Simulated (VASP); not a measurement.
# KTaO3 (Pm-3m) in VASP: further runs

KTaO3 is run at these levels: r2SCAN; tasks: relaxation of the atoms, single point.

All numbers are computed with VASP 6.6.1; they aren't measurements. Logs are shortened: lines on timing, memory, paths and dates and some standing lists are left out, and cuts for length are marked.

## (1) The cell of the first run

The structure is cubic, space group Pm-3m (No. 221). Conventional cell: a = 3.908 Å, b = 3.908 Å, c = 3.908 Å, α = 90.00°, β = 90.00°, γ = 90.00°. K (site symmetry m-3m) has 12 O at 2.76 Å and 8 Ta at 3.38 Å within 3.6 Å. Ta (site symmetry m-3m) has 6 O at 1.95 Å within 2.6 Å. O (site symmetry 4/mmm) has 2 Ta at 1.95 Å within 2.6 Å.

## (2) Relaxation of the atoms, r2SCAN

POSCAR reads:

```
KTaO3
1.0
    3.9081344900      0.0000000000      0.0000000000
    0.0000000000      3.9081344900      0.0000000000
    0.0000000000      0.0000000000      3.9081344900
K Ta O
1 1 3
Direct
    0.5000000000      0.5000000000      0.5000000000
    0.0000000000      0.0000000000      0.0000000000
    0.5000000000      0.0000000000      0.0000000000
    0.0000000000      0.5000000000      0.0000000000
    0.0000000000      0.0000000000      0.5000000000
```

INCAR.step1 reads:

```
ALGO = Normal
EDIFF = 1E-4
ENCUT = 520
GGA = PE
ISMEAR = -1
LASPH = True
LCHARG = False
LREAL = False
LWAVE = True
NELM = 60
PREC = Accurate
SIGMA = 0.02
```

INCAR.step2 reads:

```
ALGO = Normal
EDIFF = 1E-6
EDIFFG = -0.01
ENCUT = 520
IBRION = 2
ISIF = 2
ISMEAR = -1
ISTART = 1
LASPH = True
LCHARG = False
LMIXTAU = True
LREAL = False
LWAVE = False
METAGGA = R2SCAN
NELM = 60
NSW = 50
PREC = Accurate
SIGMA = 0.02
```

KPOINTS reads:

```
k-points
0
Gamma
  8 8 8
```

Potentials or basis: VASP PAW PBE potentials, release 64 (K_sv, Ta_pv, O).

Launch:

```
$ cat potpaw_PBE.64/K_sv/POTCAR potpaw_PBE.64/Ta_pv/POTCAR potpaw_PBE.64/O/POTCAR > POTCAR
$ cp INCAR.step1 INCAR
$ mpirun -np 1 vasp_std > vasp.out
$ cp INCAR.step2 INCAR
$ mpirun -np 1 vasp_std > vasp.out
```

OUTCAR:

```text
EDIFF = 1E-6
   EDIFFG = -0.01
   ENCUT = 520
   IBRION = 2
   ISIF = 2
   ISMEAR = -1
   ISTART = 1
   LASPH = True
   LREAL = False
   METAGGA = R2SCAN
   NELM = 60
   NSW = 50
   PREC = Accurate

 ion  position               nearest neighbor table
   1  0.500  0.500  0.500-   3 2.76   4 2.76   5 2.76   3 2.76   4 2.76   3 2.76   5 2.76   3 2.76
                             4 2.76   5 2.76   4 2.76   5 2.76   2 3.38   2 3.38   2 3.38   2 3.38
   2  0.000  0.000  0.000-   3 1.95   4 1.95   5 1.95   5 1.95   4 1.95   3 1.95   1 3.38   1 3.38
                             1 3.38   1 3.38   1 3.38   1 3.38   1 3.38   1 3.38
   3  0.500  0.000  0.000-   2 1.95   2 1.95   1 2.76   1 2.76   1 2.76   1 2.76
   4  0.000  0.500  0.000-   2 1.95   2 1.95   1 2.76   1 2.76   1 2.76   1 2.76
   5  0.000  0.000  0.500-   2 1.95   2 1.95   1 2.76   1 2.76   1 2.76   1 2.76

  LATTYP: Found a simple cubic cell.
 ALAT       =     3.9081344900

  Lattice vectors:

 A1 = (   3.9081344900,   0.0000000000,   0.0000000000)
 A2 = (   0.0000000000,   3.9081344900,   0.0000000000)
 A3 = (   0.0000000000,   0.0000000000,   3.9081344900)

Analysis of symmetry for initial positions (statically):
=====================================================================
 Subroutine PRICEL returns:
 Original cell was already a primitive cell.

 Routine SETGRP: Setting up the symmetry group for a
 simple cubic supercell.

 Subroutine GETGRP returns: Found 48 space group operations
 (whereof 48 operations were pure point group operations)
 out of a pool of 48 trial point group operations.

The static configuration has the point symmetry O_h .

Analysis of symmetry for dynamics (positions and initial velocities):
=====================================================================
 Subroutine PRICEL returns:
 Original cell was already a primitive cell.

 Routine SETGRP: Setting up the symmetry group for a
 simple cubic supercell.

 Subroutine GETGRP returns: Found 48 space group operations
 (whereof 48 operations were pure point group operations)
 out of a pool of 48 trial point group operations.

The dynamic configuration has the point symmetry O_h .

 Subroutine INISYM returns: Found 48 space group operations
 (whereof 48 operations are pure point group operations),
 and found     1 'primitive' translations

----------------------------------------------------------------------------------------

                                     Primitive cell

  volume of cell :      59.6910

  direct lattice vectors                    reciprocal lattice vectors
     3.908134490  0.000000000  0.000000000     0.255876558  0.000000000  0.000000000
     0.000000000  3.908134490  0.000000000     0.000000000  0.255876558  0.000000000
     0.000000000  0.000000000  3.908134490     0.000000000  0.000000000  0.255876558

  length of vectors
     3.908134490  3.908134490  3.908134490     0.255876558  0.255876558  0.255876558

  position of ions in fractional coordinates (direct lattice)
     0.500000000  0.500000000  0.500000000
     0.000000000  0.000000000  0.000000000
     0.500000000  0.000000000  0.000000000
     0.000000000  0.500000000  0.000000000
     0.000000000  0.000000000  0.500000000

  ion indices of the primitive-cell ions
   primitive index   ion index
                 1           1
                 2           2
                 3           3
                 4           4
                 5           5

----------------------------------------------------------------------------------------

 KPOINTS: k-points

Automatic generation of k-mesh.
 Grid dimensions read from file:
 generate k-points for:    8    8    8

 Generating k-lattice:

  Cartesian coordinates                     Fractional coordinates (reciprocal lattice)
     0.031984570  0.000000000  0.000000000     0.125000000  0.000000000  0.000000000
     0.000000000  0.031984570  0.000000000     0.000000000  0.125000000  0.000000000
     0.000000000  0.000000000  0.031984570     0.000000000  0.000000000  0.125000000

  Length of vectors
     0.031984570  0.031984570  0.031984570

  Shift w.r.t. Gamma in fractional coordinates (k-lattice)
     0.000000000  0.000000000  0.000000000

 Subroutine IBZKPT returns following result:
 ===========================================

 Found     35 irreducible k-points:

 Following reciprocal coordinates:
            Coordinates               Weight
  0.000000  0.000000  0.000000      1.000000
  0.125000  0.000000  0.000000      6.000000
  0.250000  0.000000  0.000000      6.000000
  0.375000  0.000000  0.000000      6.000000
  0.500000  0.000000  0.000000      3.000000
  0.125000  0.125000  0.000000     12.000000
[... 16 lines left out ...]
  0.375000  0.375000  0.125000     24.000000
  0.500000  0.375000  0.125000     24.000000
 [... further k-points ...]
   k-points           NKPTS =     35   k-points in BZ     NKDIM =     35   number of bands    NBANDS=     23
   number of dos      NEDOS =    301   number of ions     NIONS =      5
   total plane-waves  NPLWV =  27000
   dimension x,y,z NGX =    30 NGY =   30 NGZ =   30
   dimension x,y,z NGXF=    60 NGYF=   60 NGZF=   60
   ions per type =               1   1   3
   NGX,Y,Z   is equivalent  to a cutoff of  12.76, 12.76, 12.76 a.u.
   NGXF,Y,Z  is equivalent  to a cutoff of  25.52, 25.52, 25.52 a.u.
 SYSTEM =  unknown system
   PREC   = accura    normal or accurate (medium, high low for compatibility)
   ISTART =      1    job   : 0-new  1-cont  2-samecut
   ICHARG =      0    charge: 1-file 2-atom 10-const
   ISPIN  =      1    spin polarized calculation?
   LNONCOLLINEAR =      F non collinear calculations
   LSORBIT =      F    spin-orbit coupling
   LASPH  =      T    aspherical Exc in radial PAW
   ENCUT  =  520.0 eV  38.22 Ry    6.18 a.u.   7.27  7.27  7.27*2*pi/ulx,y,z
   NELM   =     60;   NELMIN=  2; NELMDL=  0     # of ELM steps
   EDIFF  = 0.1E-05   stopping-criterion for ELM
   LREAL  =      F    real-space projection
   EDIFFG = -.1E-01   stopping-criterion for IOM
   NSW    =     50    number of steps for IOM
   IBRION =      2    ionic relax: 0-MD 1-quasi-New 2-CG
   NFREE  =      1    steps in history (QN), initial steepest desc. (CG)
   ISIF   =      2    stress and relaxation
   ISYM   =      2    0-nonsym 1-usesym 2-fastsym
   POTIM  = 0.5000    time-step for ionic-motion
   TEBEG  =    0.0;   TEEND  =   0.0 temperature during run
   PSTRESS=    0.0 pullay stress
   NELECT =      38.0000    total number of electrons
   NUPDOWN=      -1.0000    fix difference up-down
   EMIN   =  10.00;   EMAX   =-10.00  energy-range for DOS
   EFERMI =   0.00;   METHOD = LEGACY
   ISMEAR =    -1;   SIGMA  =   0.02  broadening in eV -4-tet -1-fermi 0-gaus
   EFERMI_NEDOS =   21; number of points for ismear=-14 and -15
   IALGO  =     38    algorithm
   IMIX   =      4    mixing-type and parameters
     AMIX     =   0.40;   BMIX     =  1.00
     AMIX_MAG =   1.60;   BMIX_MAG =  1.00
  volume/ion in A,a.u.               =      11.94        80.56
  Fermi-wavevector in a.u.,A,eV,Ry     =   1.408315  2.661330 26.985138  1.983352
  Thomas-Fermi vector in A             =   2.530485
   LORBIT       =      0    0 simple, 1 ext, 2 COOP (PROOUT), +10 PAW based schemes
   METAGGA = R2SCAN    functional components
   LHFCALC =     F    Hartree Fock is set to
   AEXX    =    0.0000 exact exchange contribution
   IVDW    =     0    specifies the selected vdW correction
   LEPSILON=     F    determine dielectric tensor
   LRPA    =     F    only Hartree local field effects (RPA)
 conjugate gradient relaxation of ions
 non-spin polarized calculation
  energy-cutoff  :      520.00
  volume of cell :       59.69
 maximum number of plane-waves:      1640
 NGX is ok and might be reduce to    30

 number of electron      38.0000009 magnetization

 Free energy of the ion-electron system (eV)
  ---------------------------------------------------
  ext. energy  EPLUGINS =         0.00000000
  ---------------------------------------------------
  free energy    TOTEN  =       -86.96274962 eV

  energy without entropy =      -86.96274962  energy(sigma->0) =      -86.96274962

 E-fermi :   2.4041     XC(G=0): -11.9053

 val. band max:        1.8475183419   @ k =   0.5000   0.5000   0.5000
 cond. band min:       4.5969067822   @ k =   0.0000   0.0000   0.0000
 fundamental gap:      2.7493884403
 Fermi energy:         2.4040626224

 k-point     1 :       0.0000    0.0000    0.0000
  band No.  band energies     occupation
      1     -33.1354      2.00000
      2     -33.1354      2.00000
      3     -33.1354      2.00000
      4     -26.5620      2.00000
      5     -16.9283      2.00000
      6     -16.2534      2.00000
[... 15 lines left out ...]
     22       4.5969      0.00000
     23       9.7875      0.00000

 k-point     2 :       0.1250    0.0000    0.0000
  band No.  band energies     occupation
      1     -33.1558      2.00000
      2     -33.1347      2.00000
      3     -33.1347      2.00000
      4     -26.5562      2.00000
      5     -16.8802      2.00000
      6     -16.2501      2.00000
[... 15 lines left out ...]
     22       5.1091      0.00000
     23       9.7329      0.00000

 k-point     3 :       0.2500    0.0000    0.0000
  band No.  band energies     occupation
      1     -33.2044      2.00000
      2     -33.1329      2.00000
      3     -33.1329      2.00000
      4     -26.5424      2.00000
      5     -16.8378      2.00000
      6     -16.2410      2.00000
[... 15 lines left out ...]
     22       6.2106      0.00000
     23       9.6900      0.00000
[... 495 lines left out ...]
 k-point    23 :       0.3750    0.3750    0.1250
  band No.  band energies     occupation
      1     -33.2461      2.00000
      2     -33.2455      2.00000
      3     -33.1471      2.00000
      4     -26.5082      2.00000
      5     -16.3473      2.00000
      6     -15.3879      2.00000
[... 15 lines left out ...]
     22       8.5676      0.00000
     23      11.5214      0.00000

 k-point    24 :       0.5000    0.3750    0.1250
  band No.  band energies     occupation
      1     -33.2651      2.00000
      2     -33.2449      2.00000
      3     -33.1463      2.00000
      4     -26.5052      2.00000
      5     -16.3259      2.00000
      6     -15.3662      2.00000
[... 15 lines left out ...]
     22       8.9025      0.00000
     23      11.5366      0.00000

 [... further k-points ...]
[... 5 lines left out ...]
  --------------------------------------------------------------------------------------
  -------------------------------------------------------------------------------------
  Total        6.0440709      6.0440709      6.0440709     -0.0000000     -0.0000000      0.0000000
  in kB      162.2301735    162.2301735    162.2301735     -0.0000000     -0.0000000      0.0000000
  external PRESSURE =     162.2301735 kB  Pullay stress =       0.0000000 kB

 VOLUME and BASIS-vectors are now :
 -----------------------------------------------------------------------------
  energy-cutoff  :      520.00
  volume of cell :       59.69
      direct lattice vectors                 reciprocal lattice vectors
     3.908134490  0.000000000  0.000000000     0.255876558  0.000000000  0.000000000
     0.000000000  3.908134490  0.000000000     0.000000000  0.255876558  0.000000000
     0.000000000  0.000000000  3.908134490     0.000000000  0.000000000  0.255876558

 POSITION                                       TOTAL-FORCE (eV/Angst)
 -----------------------------------------------------------------------------------
      1.95407      1.95407      1.95407         0.000000      0.000000      0.000000
      0.00000      0.00000      0.00000         0.000000      0.000000      0.000000
      1.95407      0.00000      0.00000         0.000000      0.000000      0.000000
      0.00000      1.95407      0.00000         0.000000      0.000000      0.000000
      0.00000      0.00000      1.95407         0.000000      0.000000      0.000000
 -----------------------------------------------------------------------------------
    total drift:                                0.000000     -0.000000      0.000000

  FREE ENERGIE OF THE ION-ELECTRON SYSTEM (eV)
  ---------------------------------------------------
  free  energy   TOTEN  =       -86.9627496185 eV

  energy  without entropy=      -86.9627496185  energy(sigma->0) =      -86.96274962

 reached required accuracy - stopping structural energy minimisation
```

It took 7 min on 1 thread of AMD EPYC 7R13, shared host; peak memory 0.17 GiB.

What came out:

* Free energy: -86.9627 eV
* Pressure after relaxing: 16.2 GPa
* Band gap on the k mesh: 2.75 eV (least direct gap 3.37 eV)

Final structure:
```xyz
5
Lattice="3.9081 0.0000 0.0000 0.0000 3.9081 0.0000 0.0000 0.0000 3.9081" Properties=species:S:1:pos:R:3 pbc="T T T"
K     1.9541    1.9541    1.9541
Ta    0.0000    0.0000    0.0000
O     1.9541    0.0000    0.0000
O     0.0000    1.9541    0.0000
O     0.0000    0.0000    1.9541
```

Levels at points of the mesh, in eV from the valence-band top:
| k point | band 16 | band 17 | band 18 | band 19 | band 20 | band 21 | band 22 | band 23 |
| --- | --- | --- | --- | --- | --- | --- | --- | --- |
| (0.00, 0.00, 0.00) | -1.20 | -0.62 | -0.62 | -0.62 | 2.75 | 2.75 | 2.75 | 7.94 |
| (0.50, 0.00, 0.00) | -2.28 | -1.70 | -0.87 | -0.87 | 2.93 | 5.88 | 5.88 | 7.86 |
| (0.50, 0.50, 0.00) | -1.60 | -1.54 | -1.54 | -0.05 | 5.92 | 5.92 | 7.34 | 8.96 |
| (0.50, 0.50, 0.50) | -4.16 | 0.00 | 0.00 | 0.00 | 7.52 | 7.52 | 7.52 | 9.85 |

Caveat: the relaxation stopped at its first step, so nothing moved; the PAW data sets were made with another functional, which shifts forces and pressure a little; spin-orbit coupling is left out, which moves the levels of the heavy elements.

## (3) Relaxation of the atoms, r2SCAN

This run uses another cell than the first one, of 12.19 Å³/atom.

Edit POSCAR of step 2 so:

```diff
@@ -2,5 +2,5 @@
 1.0
-    3.9081344900      0.0000000000      0.0000000000
-    0.0000000000      3.9081344900      0.0000000000
-    0.0000000000      0.0000000000      3.9081344900
+    3.9356574700      0.0000000000      0.0000000000
+    0.0000000000      3.9356574700      0.0000000000
+    0.0000000000      0.0000000000      3.9356574700
 K Ta O
```

INCAR.step1 reads:

```
SYSTEM = KTaO3
ALGO = Normal
EDIFF = 1E-4
ENCUT = 520
GGA = PE
ISMEAR = -1
LASPH = .True.
LCHARG = .False.
LREAL = .False.
LWAVE = .True.
NELM = 100
PREC = Accurate
SIGMA = 0.02
```

INCAR.step2 reads:

```
SYSTEM = KTaO3
ALGO = Normal
EDIFF = 1E-7
EDIFFG = -0.01
ENCUT = 520
IBRION = 2
ISIF = 2
ISMEAR = -1
ISTART = 1
LASPH = .True.
LCHARG = .False.
LMIXTAU = .True.
LREAL = .False.
LWAVE = .False.
METAGGA = R2SCAN
NELM = 100
NSW = 50
PREC = Accurate
SIGMA = 0.02
```

KPOINTS reads:

```
k-points
0
Gamma
  8 8 8
  0 0 0
```

Potentials or basis: VASP PAW PBE potentials, release 64 (K_sv, Ta_pv, O).

Launch:

```
$ cat potpaw_PBE.64/K_sv/POTCAR potpaw_PBE.64/Ta_pv/POTCAR potpaw_PBE.64/O/POTCAR > POTCAR
$ cp INCAR.step1 INCAR
$ mpirun -np 1 vasp_std > vasp.out
$ cp INCAR.step2 INCAR
$ mpirun -np 1 vasp_std > vasp.out
```

Wall time 2.2 min (1 thread of Intel Xeon 8481C, shared host); peak memory 0.2 GiB.

It converged, with:

* Free energy: -87.0705 eV
* Pressure after relaxing: 10.6 GPa
* Band gap on the k mesh: 2.70 eV (least direct gap 3.33 eV)

Final structure:
```
CELL_PARAMETERS angstrom
3.93566 0.00000 0.00000
0.00000 3.93566 0.00000
0.00000 0.00000 3.93566
ATOMIC_POSITIONS crystal
K 0.50000 0.50000 0.50000
Ta 0.00000 0.00000 0.00000
O 0.50000 0.00000 0.00000
O 0.00000 0.50000 0.00000
O 0.00000 0.00000 0.50000
```

Levels at points of the mesh, in eV from the valence-band top:
| k point | band 15 | band 16 | band 17 | band 18 | band 19 | band 20 | band 21 | band 22 | band 23 |
| --- | --- | --- | --- | --- | --- | --- | --- | --- | --- |
| (0.00, 0.00, 0.00) | -1.16 | -1.16 | -0.63 | -0.63 | -0.63 | 2.70 | 2.70 | 2.70 | 7.75 |
| (0.50, 0.00, 0.00) | -2.40 | -2.24 | -1.65 | -0.88 | -0.88 | 2.87 | 5.72 | 5.72 | 7.59 |
| (0.50, 0.50, 0.00) | -2.98 | -1.65 | -1.51 | -1.51 | -0.04 | 5.77 | 5.77 | 7.15 | 8.66 |
| (0.50, 0.50, 0.50) | -4.09 | -4.09 | 0.00 | 0.00 | 0.00 | 7.31 | 7.31 | 7.31 | 9.79 |

Caveat: the relaxation stopped at its first step, so nothing moved; the PAW data sets were made with another functional, which shifts forces and pressure a little; spin-orbit coupling is left out, which moves the levels of the heavy elements. r2SCAN opens gaps a little over a GGA but as a rule still falls short of measured ones.

(Continued in part 2 of 2.)
